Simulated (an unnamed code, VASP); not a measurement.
# WS2 in VASP and in the unnamed code

```
W S
1.0
     3.14588    0.00000    0.00000
    -1.57294    2.72441    0.00000
     0.00000    0.00000   23.56746
W S
2 4
Direct
  0.33333 0.66667 0.63458
  0.66667 0.33333 0.36542
  0.33333 0.66667 0.29895
  0.66667 0.33333 0.57123
  0.33333 0.66667 0.43195
  0.66667 0.33333 0.70105
```

Alike in both runs: task single point; functional PBEsol; k mesh 12 × 12 × 2; occupations gaussian, width 0.05 eV; no spin polarisation.

|  | VASP | unnamed code |
| --- | --- | --- |
| version | VASP 6.6.1 | unnamed code |
| potentials or method | VASP PAW PBE potentials, release 64 (W_sv, S) | scalar-relativistic, plane waves, PAW |
| plane-wave cutoff (eV) | 520 | 420 |
| valence electrons in the cell | 52 | 52 |

The unnamed code gave:

| Property | Result |
| --- | --- |
| gap on the k mesh at the Fermi level (eV) | 1.35 |
| least direct gap on the mesh (eV) | 1.71 |
| rms of the force components (eV/Å) | 0.477 |

Task: Estimate VASP's values.

Result: gap on the k mesh at the Fermi level (eV): 1.37; least direct gap on the mesh (eV): 1.72; rms of the force components (eV/Å): 0.482.

VASP's potentials were made for PBE, not for PBEsol. Atom by atom the forces differ by 0.011 eV/Å (rms over components). The functional is the same, so the differences come from potentials, cutoffs and numerics.

Spin-orbit coupling is off throughout.

How long it took:

|  | VASP | unnamed code |
| --- | --- | --- |
| wall time | not given | 16 s |
| run on | 1 core | 1 thread |
| processor | Intel Xeon 8259CL | Intel Xeon Platinum 8488C (Sapphire Rapids) |
| launch command | `mpirun -np 1 vasp_std > vasp.out` | `dft run input.yaml --threads 1 --pin off --max-ram 2560MiB --backend cpu --events-out ev --progress --plain --runs-dir out` |

Each time is that of a single run on a shared host, so it is rough. A run may also have computed things that aren't shown. The unnamed code was a development build. These times show the scale of the cost.
